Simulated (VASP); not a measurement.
Wanted: the native input for a VASP 6.6.1 run.

```yaml
Task: single point
Functional: r2SCAN
Potentials_or_basis: VASP PAW PBE potentials, release 64 (Ti_sv)
Cutoff: 520 eV
k_mesh: 18 × 18 × 18
Occupations: gaussian, width 0.1 eV
Spin: no spin polarisation
Dipole_correction: no
Further_INCAR_settings: ALGO = Normal; EDIFF = 1e-06; NBANDS = 12
```

Crystal: Ti.

```
Ti
1.0
     0.00000    2.03768    2.03768
     2.03768    0.00000    2.03768
     2.03768    2.03768    0.00000
Ti
1
Direct
  0.00000 0.00000 0.00000
```

This isn't the form of Ti at room conditions, which is hcp.

One way to write it, as run:

POSCAR

```
Ti
1.0
    0.0000000000      2.0376754304      2.0376754304
    2.0376754304      0.0000000000      2.0376754304
    2.0376754304      2.0376754304      0.0000000000
Ti
1
Direct
    0.0000000000      0.0000000000      0.0000000000
```

INCAR.step1

```
  PREC = Accurate
  ENCUT = 520
  ISMEAR = 0
  SIGMA = 0.1
  LREAL = False
  LASPH = True
  NELM = 100
  NBANDS = 12
  GGA = PE
  ALGO = Normal
  EDIFF = 1E-4
  LWAVE = True
  LCHARG = False
```

INCAR.step2

```
  PREC = Accurate
  ENCUT = 520
  EDIFF = 1E-6
  ISMEAR = 0
  SIGMA = 0.1
  LREAL = False
  LASPH = True
  NELM = 100
  ALGO = Normal
  ISIF = 2
  LWAVE = False
  LCHARG = False
  METAGGA = R2SCAN
  LMIXTAU = True
  NBANDS = 12
  ISTART = 1
```

KPOINTS

```
Automatic mesh
0
Gamma
  18 18 18
```

Potentials or basis: VASP PAW PBE potentials, release 64 (Ti_sv).

Run with:

```console
$ cat potpaw_PBE.64/Ti_sv/POTCAR > POTCAR
$ cp INCAR.step1 INCAR
$ mpirun -np 1 vasp_std > vasp.out
$ cp INCAR.step2 INCAR
$ mpirun -np 1 vasp_std > vasp.out
```

It gave:

```
Pressure               : 3.4 GPa
Band gap on the k mesh : zero (bands 6 and 7 overlap by 1.46 eV)
```

Caveat: the cell stands under pressure; the PAW data sets were made with another functional, which shifts forces and pressure a little.

Run time: 110 s on 1 thread of Intel(R) Xeon(R) 6975P-C (Granite Rapids) (shared host), peak memory 0.17 GiB.
